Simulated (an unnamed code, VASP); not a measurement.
Ni: VASP beside the unnamed code

```
Ni
1.0
     2.48408    0.00000    0.00000
    -1.24204    2.15128    0.00000
     0.00000    0.00000    4.08582
Ni
2
Cartesian
  0.0000 1.4342 3.0644
  1.2420 0.7171 1.0215
```

Alike in both runs: functional PBE; k mesh 27 × 27 × 14; occupations gaussian, width 0.1 eV; collinear spin.

The unnamed code relaxed the structure, and its values are those at the end. VASP's run is a single point on that final structure, the one shown.

|  | VASP | unnamed code |
| --- | --- | --- |
| version | VASP 6.6.1 | unnamed code |
| potentials or method | VASP PAW PBE potentials, release 64 (Ni) | scalar-relativistic, plane waves, PAW |
| plane-wave cutoff (eV) | 520 | 420 |
| valence electrons in the cell | 20 | 36 |

|  | VASP | unnamed code | unnamed code less VASP |
| --- | --- | --- | --- |
| gap on the k mesh at the Fermi level (eV) | none | none | - |
| pressure (GPa) | 0.0 | 0.0 | +0.06 |
| net moment per atom (μB) | 0.62 | 0.64 | +0.014 |
| size of the moment on the site where the two differ most (μB) | 0.64 | 0.68 | +0.040 |

Site moments also hang on the region over which each program counts them. A gap of «none» marks a metal or a gap that the smearing closes. With one functional, cell and mesh, what is left measures potentials, basis and numerics. VASP's potentials hold 20 valence electrons a cell and the unnamed code's 36, so a difference there can come from the potentials and not from the codes.
